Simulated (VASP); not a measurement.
# Zn (Im-3m) in VASP: further runs

The runs below take Zn through single point, with PBE.

Program: VASP 6.6.1. These are calculated values, not measurements. Logs are shortened: lines on timing, memory, paths and dates and some standing lists are left out, and cuts for length are marked.

## (1) The cell of the first run

The structure is cubic, space group Im-3m (No. 229). The conventional cell has a = 3.110 Å, b = 3.110 Å, c = 3.110 Å, α = 90.00°, β = 90.00°, γ = 90.00°. Zn (site symmetry m-3m) has 14 Zn at 2.69 to 3.11 Å within 3.6 Å.

This isn't the form of Zn at room conditions, which is hcp.

## (2) Single point, PBE

Input file INCAR:

```
  PREC = Accurate
  ENCUT = 500
  EDIFF = 1E-6
  ISMEAR = 1
  SIGMA = 0.1
  LREAL = False
  LASPH = True
  NELM = 120
  ALGO = Normal
  ISIF = 2
  LWAVE = False
  LCHARG = True
  GGA = PE
  LELF = True
  LVHAR = True
  NBANDS = 12
  GGA_COMPAT = False
```

Input file KPOINTS:

```
Automatic mesh
0
Gamma
  18 18 18
```

Input file POSCAR:

```
Zn
1.0
   -1.5549433423      1.5549433423      1.5549433423
    1.5549433423     -1.5549433423      1.5549433423
    1.5549433423      1.5549433423     -1.5549433423
Zn
1
Direct
    0.0000000000      0.0000000000      0.0000000000
```

Potentials or basis: VASP PAW PBE potentials, release 64 (Zn).

On the command line:

```bash
$ cat potpaw_PBE.64/Zn/POTCAR > POTCAR
$ mpirun -np 1 vasp_std > vasp.out
```

OUTCAR:

```text
PREC = Accurate
   ENCUT = 500
   EDIFF = 1E-6
   ISMEAR = 1
   LREAL = False
   LASPH = True
   NELM = 120
   ISIF = 2
   GGA = PE

 ion  position               nearest neighbor table
   1  0.000  0.000  0.000-

  LATTYP: Found a body centered cubic cell.
 ALAT       =     3.1098866846

  Lattice vectors:

 A1 = (  -1.5549433423,   1.5549433423,   1.5549433423)
 A2 = (   1.5549433423,  -1.5549433423,   1.5549433423)
 A3 = (   1.5549433423,   1.5549433423,  -1.5549433423)

Analysis of symmetry for initial positions (statically):
=====================================================================
 Subroutine PRICEL returns:
 Original cell was already a primitive cell.

 Routine SETGRP: Setting up the symmetry group for a
 body centered cubic supercell.

 Subroutine GETGRP returns: Found 48 space group operations
 (whereof 48 operations were pure point group operations)
 out of a pool of 48 trial point group operations.

The static configuration has the point symmetry O_h .

Analysis of symmetry for dynamics (positions and initial velocities):
=====================================================================
 Subroutine PRICEL returns:
 Original cell was already a primitive cell.

 Routine SETGRP: Setting up the symmetry group for a
 body centered cubic supercell.

 Subroutine GETGRP returns: Found 48 space group operations
 (whereof 48 operations were pure point group operations)
 out of a pool of 48 trial point group operations.

The dynamic configuration has the point symmetry O_h .

 Subroutine INISYM returns: Found 48 space group operations
 (whereof 48 operations are pure point group operations),
 and found     1 'primitive' translations

----------------------------------------------------------------------------------------

                                     Primitive cell

  volume of cell :      15.0385

  direct lattice vectors                    reciprocal lattice vectors
    -1.554943342  1.554943342  1.554943342     0.000000000  0.321555124  0.321555124
     1.554943342 -1.554943342  1.554943342     0.321555124  0.000000000  0.321555124
     1.554943342  1.554943342 -1.554943342     0.321555124  0.321555124  0.000000000

  length of vectors
     2.693240872  2.693240872  2.693240872     0.454747618  0.454747618  0.454747618

  position of ions in fractional coordinates (direct lattice)
     0.000000000  0.000000000  0.000000000

  ion indices of the primitive-cell ions
   primitive index   ion index
                 1           1

----------------------------------------------------------------------------------------

 KPOINTS: Automatic mesh

Automatic generation of k-mesh.
 Grid dimensions read from file:
 generate k-points for:   18   18   18

 Generating k-lattice:

  Cartesian coordinates                     Fractional coordinates (reciprocal lattice)
     0.000000000  0.017864174  0.017864174     0.055555556  0.000000000  0.000000000
     0.017864174  0.000000000  0.017864174     0.000000000  0.055555556  0.000000000
     0.017864174  0.017864174  0.000000000     0.000000000  0.000000000  0.055555556

  Length of vectors
     0.025263757  0.025263757  0.025263757

  Shift w.r.t. Gamma in fractional coordinates (k-lattice)
     0.000000000  0.000000000  0.000000000

 Subroutine IBZKPT returns following result:
 ===========================================

 Found    195 irreducible k-points:

 Following reciprocal coordinates:
            Coordinates               Weight
  0.000000  0.000000  0.000000      1.000000
  0.055556  0.000000  0.000000     12.000000
  0.111111  0.000000  0.000000     12.000000
  0.166667  0.000000  0.000000     12.000000
  0.222222  0.000000  0.000000     12.000000
  0.277778  0.000000  0.000000     12.000000
[... 16 lines left out ...]
  0.333333  0.111111  0.000000     48.000000
  0.388889  0.111111 -0.000000     48.000000
 [... further k-points ...]
   k-points           NKPTS =    195   k-points in BZ     NKDIM =    195   number of bands    NBANDS=     12
   number of dos      NEDOS =    301   number of ions     NIONS =      1
   total plane-waves  NPLWV =   8000
   dimension x,y,z NGX =    20 NGY =   20 NGZ =   20
   dimension x,y,z NGXF=    40 NGYF=   40 NGZF=   40
   ions per type =               1
   NGX,Y,Z   is equivalent  to a cutoff of  12.35, 12.35, 12.35 a.u.
   NGXF,Y,Z  is equivalent  to a cutoff of  24.69, 24.69, 24.69 a.u.
 SYSTEM =  unknown system
   PREC   = accura    normal or accurate (medium, high low for compatibility)
   ISTART =      0    job   : 0-new  1-cont  2-samecut
   ICHARG =      2    charge: 1-file 2-atom 10-const
   ISPIN  =      1    spin polarized calculation?
   LNONCOLLINEAR =      F non collinear calculations
   LSORBIT =      F    spin-orbit coupling
   LASPH  =      T    aspherical Exc in radial PAW
   ENCUT  =  500.0 eV  36.75 Ry    6.06 a.u.   4.91  4.91  4.91*2*pi/ulx,y,z
   NELM   =    120;   NELMIN=  2; NELMDL= -5     # of ELM steps
   EDIFF  = 0.1E-05   stopping-criterion for ELM
   LREAL  =      F    real-space projection
   EDIFFG = 0.1E-04   stopping-criterion for IOM
   NSW    =      0    number of steps for IOM
   IBRION =     -1    ionic relax: 0-MD 1-quasi-New 2-CG
   NFREE  =      0    steps in history (QN), initial steepest desc. (CG)
   ISIF   =      2    stress and relaxation
   ISYM   =      2    0-nonsym 1-usesym 2-fastsym
   POTIM  = 0.5000    time-step for ionic-motion
   TEBEG  =    0.0;   TEEND  =   0.0 temperature during run
   PSTRESS=    0.0 pullay stress
   NELECT =      12.0000    total number of electrons
   NUPDOWN=      -1.0000    fix difference up-down
   EMIN   =  10.00;   EMAX   =-10.00  energy-range for DOS
   EFERMI =   0.00;   METHOD = LEGACY
   ISMEAR =     1;   SIGMA  =   0.10  broadening in eV -4-tet -1-fermi 0-gaus
   EFERMI_NEDOS =   21; number of points for ismear=-14 and -15
   IALGO  =     38    algorithm
   IMIX   =      4    mixing-type and parameters
     AMIX     =   0.40;   BMIX     =  1.00
     AMIX_MAG =   1.60;   BMIX_MAG =  1.00
  volume/ion in A,a.u.               =      15.04       101.48
  Fermi-wavevector in a.u.,A,eV,Ry     =   1.518451  2.869456 31.370849  2.305692
  Thomas-Fermi vector in A             =   2.627570
   LORBIT       =      0    0 simple, 1 ext, 2 COOP (PROOUT), +10 PAW based schemes
   GGA     = PE    functional components
   LHFCALC =     F    Hartree Fock is set to
   AEXX    =    0.0000 exact exchange contribution
   IVDW    =     0    specifies the selected vdW correction
   LEPSILON=     F    determine dielectric tensor
   LRPA    =     F    only Hartree local field effects (RPA)
 non-spin polarized calculation
 Methfessel and Paxton  Order N= 1 SIGMA  =   0.10
  energy-cutoff  :      500.00
  volume of cell :       15.04
 maximum number of plane-waves:       394
   NGX =  9   NGY =  9   NGZ =  9

 number of electron      12.0000021 magnetization

 Free energy of the ion-electron system (eV)
  ---------------------------------------------------
  ext. energy  EPLUGINS =         0.00000000
  ---------------------------------------------------
  free energy    TOTEN  =        -1.02048145 eV

  energy without entropy =       -1.02038791  energy(sigma->0) =       -1.02045027

 E-fermi :   3.2786     XC(G=0): -11.6253

 val. band max:        3.2591557022   @ k =   0.3889   0.1667   0.0000
 cond. band min:       3.2890725576   @ k =   0.2778   0.2778   0.1111
 fundamental gap:      0.0299168555
 Fermi energy:         3.2786262202

 k-point     1 :       0.0000    0.0000    0.0000
  band No.  band energies     occupation
      1      -7.2725      2.00000
      2      -4.5476      2.00000
      3      -4.5476      2.00000
      4      -4.5476      2.00000
      5      -4.0268      2.00000
      6      -4.0268      2.00000
      7      22.6981      0.00000
      8      22.6981      0.00000
      9      22.6981      0.00000
     10      24.2338      0.00000
     11      24.2338      0.00000
     12      24.2338      0.00000

 k-point     2 :       0.0556    0.0000    0.0000
  band No.  band energies     occupation
      1      -7.1731      2.00000
      2      -4.5573      2.00000
      3      -4.5455      2.00000
      4      -4.5237      2.00000
      5      -4.0361      2.00000
      6      -4.0262      2.00000
      7      21.1864      0.00000
      8      21.9076      0.00000
      9      22.2218      0.00000
     10      23.3138      0.00000
     11      23.4672      0.00000
     12      24.0135      0.00000

 k-point     3 :       0.1111    0.0000    0.0000
  band No.  band energies     occupation
      1      -6.8794      2.00000
      2      -4.5849      2.00000
      3      -4.5381      2.00000
      4      -4.4541      2.00000
      5      -4.0592      2.00000
      6      -4.0244      2.00000
      7      18.3718      0.00000
      8      20.5234      0.00000
      9      21.0858      0.00000
     10      22.3758      0.00000
     11      22.6443      0.00000
     12      24.1732      0.00000
[... 286 lines left out ...]
 k-point    23 :       0.3333    0.1111    0.0000
  band No.  band energies     occupation
      1      -5.1004      2.00000
      2      -4.8003      2.00000
      3      -4.1102      2.00000
      4      -4.0614      2.00000
      5      -3.8894      2.00000
      6      -1.5037      2.00000
      7       5.8160      0.00000
      8      12.5176      0.00000
      9      15.6079      0.00000
     10      20.6390      0.00000
     11      23.5647      0.00000
     12      26.9124      0.00000

 k-point    24 :       0.3889    0.1111   -0.0000
  band No.  band energies     occupation
      1      -5.1253      2.00000
      2      -4.8257      2.00000
      3      -4.0803      2.00000
      4      -4.0508      2.00000
      5      -3.8115      2.00000
      6      -0.0955      2.00000
      7       3.8094     -0.00000
      8      12.1917      0.00000
      9      15.2876      0.00000
     10      20.4328      0.00000
     11      23.4122      0.00000
     12      28.1705      0.00000

 [... further k-points ...]

------------------------ aborting loop because EDIFF is reached ----------------------------------------

  FORCE on cell =-STRESS in cart. coord.  units (eV):
  Direction    XX          YY          ZZ          XY          YZ          ZX
  --------------------------------------------------------------------------------------
  -------------------------------------------------------------------------------------
  Total        0.1745296      0.1745296      0.1745296      0.0000000     -0.0000000      0.0000000
  in kB       18.5941367     18.5941367     18.5941367      0.0000000     -0.0000000      0.0000000
  external PRESSURE =      18.5941367 kB  Pullay stress =       0.0000000 kB

 VOLUME and BASIS-vectors are now :
 -----------------------------------------------------------------------------
  energy-cutoff  :      500.00
  volume of cell :       15.04
      direct lattice vectors                 reciprocal lattice vectors
    -1.554943342  1.554943342  1.554943342     0.000000000  0.321555124  0.321555124
     1.554943342 -1.554943342  1.554943342     0.321555124  0.000000000  0.321555124
     1.554943342  1.554943342 -1.554943342     0.321555124  0.321555124  0.000000000

 POSITION                                       TOTAL-FORCE (eV/Angst)
 -----------------------------------------------------------------------------------
      0.00000      0.00000      0.00000         0.000000      0.000000     -0.000000
 -----------------------------------------------------------------------------------
    total drift:                                0.000000     -0.000000      0.000000

  FREE ENERGIE OF THE ION-ELECTRON SYSTEM (eV)
  ---------------------------------------------------
  free  energy   TOTEN  =        -1.0204814522 eV

  energy  without entropy=       -1.0203879112  energy(sigma->0) =       -1.02045027
```

Run time: 14 s. Hardware: 1 thread of Intel Xeon 8481C, shared host; peak memory 0.15 GiB.

What came out:

| Property | Result |
| --- | --- |
| Free energy | -1.0205 eV |
| Pressure | 1.9 GPa |
| Band gap on the k mesh | zero (bands 6 and 7 overlap by 5.18 eV) |

Levels at points of the mesh, in eV from the Fermi level:
| k point | band 4 | band 5 | band 6 | band 7 | band 8 | band 9 |
| --- | --- | --- | --- | --- | --- | --- |
| (0.00, 0.00, 0.00) | -7.83 | -7.31 | -7.31 | 19.42 | 19.42 | 19.42 |
| (0.50, 0.00, 0.00) | -7.27 | -6.96 | -2.75 | -0.94 | 11.50 | 12.85 |
| (0.50, 0.50, 0.50) | -7.04 | -7.04 | 4.24 | 4.24 | 4.24 | 7.77 |

## (3) Single point, PBE

This run uses another cell than the first one, of 15.35 Å³/atom.

Input file INCAR:

```
PREC = Accurate ; ENCUT = 500
EDIFF = 1E-6 ; ISMEAR = 1
SIGMA = 0.1 ; LREAL = F
LASPH = T ; NELM = 120
ALGO = Normal ; ISIF = 2
LWAVE = F ; LCHARG = F
GGA = PE ; NBANDS = 12
GGA_COMPAT = F
```

KPOINTS is that of step 2.

Input file POSCAR:

```
Zn
1.0
   -1.5654500350      1.5654500350      1.5654500350
    1.5654500350     -1.5654500350      1.5654500350
    1.5654500350      1.5654500350     -1.5654500350
Zn
1
Direct
    0.0000000000      0.0000000000      0.0000000000
```

Potentials or basis: VASP PAW PBE potentials, release 64 (Zn).

On the command line:

```bash
$ cat potpaw_PBE.64/Zn/POTCAR > POTCAR
$ mpirun -np 1 vasp_std > vasp.out
```

Run time: 11 s. Hardware: 1 thread of Intel Xeon 8481C, shared host; peak memory 0.15 GiB.

It converged, with:

```
Free energy            : -1.0225 eV
Pressure               : 0.4 GPa
Band gap on the k mesh : zero (bands 6 and 7 overlap by 5.18 eV)
```

Levels at points of the mesh, in eV from the Fermi level:
```tsv
k point	band 2	band 3	band 4	band 5	band 6	band 7	band 8	band 9	band 10	band 11
(0.00, 0.00, 0.00)	-7.75	-7.75	-7.75	-7.25	-7.25	19.10	19.10	19.10	20.80	20.80
(0.50, 0.00, 0.00)	-8.05	-7.27	-7.21	-6.91	-2.65	-0.96	11.35	12.73	15.34	16.80
(0.50, 0.50, 0.50)	-8.31	-6.99	-6.99	-6.99	4.22	4.22	4.22	7.55	8.59	8.59
```

The gap in the log of VASP goes by the Fermi energy; the results here count the filled bands.